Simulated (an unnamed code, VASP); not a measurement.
# Two plane-wave programs on F

File POSCAR:

```
F
1.0
    2.7500000000     -1.6400000000      0.0000000000
    2.7500000000      1.6400000000      0.0000000000
   -1.5347200000      0.0000000000      7.1163900000
F
4
Direct
    0.9680000000      0.6020000000      0.0997000000
    0.3980000000      0.0320000000      0.4003000000
    0.0320000000      0.3980000000      0.9003000000
    0.6020000000      0.9680000000      0.5997000000
```

File INCAR.step1:

```
SYSTEM = F
  PREC = Accurate
  ENCUT = 520
  ISMEAR = 0
  SIGMA = 0.02
  LREAL = .FALSE.
  LASPH = .TRUE.
  NELM = 100
  NBANDS = 22
  GGA = PE
  ALGO = Normal
  EDIFF = 1E-4
  LWAVE = .TRUE.
  LCHARG = .FALSE.
```

INCAR.step2

```
SYSTEM = F
  PREC = Accurate
  ENCUT = 520
  EDIFF = 1E-7
  ISMEAR = 0
  SIGMA = 0.02
  LREAL = .FALSE.
  LASPH = .TRUE.
  NELM = 100
  ALGO = Normal
  ISIF = 2
  LWAVE = .FALSE.
  LCHARG = .FALSE.
  METAGGA = R2SCAN
  LMIXTAU = .TRUE.
  NBANDS = 22
  ISTART = 1
```

File KPOINTS:

```
Automatic mesh
0
G
  6 6 4
  0 0 0
```

Input for the unnamed code:

```yaml
crystal:
  lattice:
    - [2.75, -1.64, 0.0]
    - [2.75, 1.64, 0.0]
    - [-1.53472, 0.0, 7.11639]
  atoms:
    - { symbol: F, position: [0.968, 0.602, 0.0997] }
    - { symbol: F, position: [0.398, 0.032, 0.4003] }
    - { symbol: F, position: [0.032, 0.398, 0.9003] }
    - { symbol: F, position: [0.602, 0.968, 0.5997] }
basis:
  ecutwfc: 500
kpoints:
  mp_grid: { grid: [6, 6, 4] }
hamiltonian:
  xc: r2scan
scf:
  occupations: { method: gaussian, width: 0.02 }
output:
  forces: true
  stress: true
  eigenvalues: true
```

Alike in both runs: task single point; functional r2SCAN; k mesh 6 × 6 × 4; occupations gaussian, width 0.02 eV; no spin polarisation.

```csv
,VASP,unnamed code
version,VASP 6.6.1,unnamed code
potentials or method,"VASP PAW PBE potentials, release 64 (F)","scalar-relativistic, plane waves, PAW"
plane-wave cutoff (eV),520,500
valence electrons in the cell,28,28
```

```csv
,VASP,unnamed code,unnamed code less VASP
gap on the k mesh at the Fermi level (eV),2.73,2.80,+0.064
least direct gap on the mesh (eV),2.73,2.80,+0.064
pressure (GPa),-6.5,-6.7,-0.24
"traceless stress, the component that is largest in VASP (GPa)",-9.42,-10.86,-1.440
rms of the force components (eV/Å),1.254,1.449,+0.1947
```

VASP's potentials were made for PBE, not for r2SCAN. Atom by atom the forces differ by 0.195 eV/Å (rms over components).
